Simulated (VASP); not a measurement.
Here is a VASP 6.6.1 calculation.

The input INCAR:

```
SYSTEM = Si
PREC     = Accurate       ! precision mode
ENCUT    = 400            ! plane-wave cutoff, eV
EDIFF    = 1E-6           ! SCF threshold, eV
ISMEAR   = -1             ! smearing method
SIGMA    = 0.1551         ! smearing width, eV
LREAL    = Auto         
LASPH    = .True.         ! aspherical terms in the spheres
NELM     = 120            ! most SCF steps
ALGO     = Normal         ! electronic algorithm
ISIF     = 2              ! what is computed and relaxed
LWAVE    = .False.        ! write WAVECAR
LCHARG   = .False.        ! write CHGCAR
GGA      = PE             ! functional
NBANDS   = 66             ! bands
ISYM     = -1           
GGA_COMPAT= .False.
```

KPOINTS

```
explicit points
1
Reciprocal
  0.25000000   0.25000000   0.25000000 1
```

POSCAR

```
Si
1.0
    7.7190500000     -0.0443600000      0.0013740000
   -0.0443600000      7.7822710000      0.2647900000
    0.0013740000      0.2647900000      7.5276290000
Si
24
Direct
    0.8205343586      0.8586858139      0.1612530545
    1.0860673673      0.4678950546      0.8220621409
    0.2428648906      0.8192609406      0.7504959661
    0.3597039834      0.8927226950      0.1034537866
   -0.0212099143      0.6926263130      0.6275783013
    0.3491627401      0.6205433964      0.0194002075
    0.4415733459      0.1030484975      0.7114236191
    0.7688110183      0.2627929320      0.0675427433
    0.2351360486      0.7538676638      0.3825717639
    0.6900266951      0.6222774901      0.5703558248
    0.5757074047      0.6751051204      0.2470311559
    0.9620649020      0.3909317559      0.5441418942
    0.3353669638      0.5342403130      0.7063596935
    0.4875579155      0.3078541687      1.0069016938
    0.0825865984      0.0275748728      0.0750648013
    0.0906058568      0.1302834004      0.7483498145
    0.7516010573      0.5533196751      0.9404069706
    0.1901193646      0.4169423521      0.3243676874
    0.7874503280      0.0652093871      0.8444207664
    0.7635749710      0.0854733901      0.4215570864
    0.5573316215      0.8343515402      0.8254595547
    0.4240623138      0.1956298433      0.3260090943
    0.1133116073      0.1248326326      0.3781756350
    0.6395991656      0.3161459945      0.6952672472
```

Potentials or basis: VASP PAW PBE potentials, release 64 (Si).

Command:

```sh
$ cat potpaw_PBE.64/Si/POTCAR > POTCAR
$ mpirun -np 1 vasp_std > vasp.out
```

Question: Estimate the largest force.

Answer: 3.574 eV/Å.

Question: Predict the pressure.

Answer: -1.6 GPa.

Stress tensor (GPa, compression positive):
```
 1.96 -0.73 -0.59
-0.73 -1.30  0.65
-0.59  0.65 -5.37
```

Caveat: the atoms stand as in a frame of molecular dynamics.

The PBE single point behind this (24 atoms in its input) took 37 s of wall time on one MPI rank of AMD EPYC 7R13 (Zen 3). The host was shared with other jobs.
